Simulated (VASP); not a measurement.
Set up this calculation in VASP 6.6.1, as the native input.

| Property | Result |
| --- | --- |
| Task | relaxation of the atoms |
| Functional | LDA |
| Potentials or basis | VASP PAW LDA potentials, release 64 (Ga_d, As) |
| Cutoff | 450 eV |
| k mesh | 10 × 10 × 10 |
| Occupations | gaussian, width 0.01 eV |
| Spin | no spin polarisation |
| Dipole correction | no |
| Further INCAR settings | ALGO = Normal; EDIFF = 1e-07; IBRION = 2; EDIFFG = -0.0005; NSW = 80 |

The structure of GaAs lies in POSCAR:

```
GaAs
1.0
    0.0214764913      2.8185560474      2.8185560474
    2.8185560474      0.0214764913      2.8185560474
    2.8185560474      2.8185560474      0.0214764913
Ga As
1 1
Direct
    0.0000000000      0.0000000000      0.0000000000
    0.2500000000      0.2500000000      0.2500000000
```

The input as run:

INCAR

```
SYSTEM = GaAs
PREC     = Accurate       ! precision mode
ENCUT    = 450            ! plane-wave cutoff, eV
EDIFF    = 1E-7           ! SCF threshold, eV
ISMEAR   = 0              ! smearing method
SIGMA    = 0.01           ! smearing width, eV
LREAL    = .FALSE.        ! projectors in reciprocal space
LASPH    = .TRUE.         ! aspherical terms in the spheres
NELM     = 120            ! most SCF steps
ALGO     = Normal         ! electronic algorithm
ISIF     = 2              ! what is computed and relaxed
LWAVE    = .FALSE.        ! write WAVECAR
LCHARG   = .FALSE.        ! write CHGCAR
GGA      = CA             ! functional
IBRION   = 2              ! ionic algorithm
NSW      = 80             ! ionic steps
EDIFFG   = -5E-4          ! ionic threshold
GGA_COMPAT= .FALSE.      
NELMIN   = 4
```

KPOINTS

```
Automatic mesh
0
G
  10 10 10
  0 0 0
```

Potentials or basis: VASP PAW LDA potentials, release 64 (Ga_d, As).

Run with:

```console
$ cat potpaw_LDA.64/Ga_d/POTCAR potpaw_LDA.64/As/POTCAR > POTCAR
$ mpirun -np 1 vasp_std > vasp.out
```

It gave:

The energy gained by relaxing is 0.2 meV/atom and the ionic steps are 3. The pressure after relaxing is -0.3 GPa. The band gap on the k mesh is 0.45 eV, direct.

Wall time 89 s on 1 thread of Intel(R) Xeon(R) Platinum 8259CL CPU @ 2.50GHz (Skylake/Cascade Lake), on a shared host, peak memory 0.18 GiB.
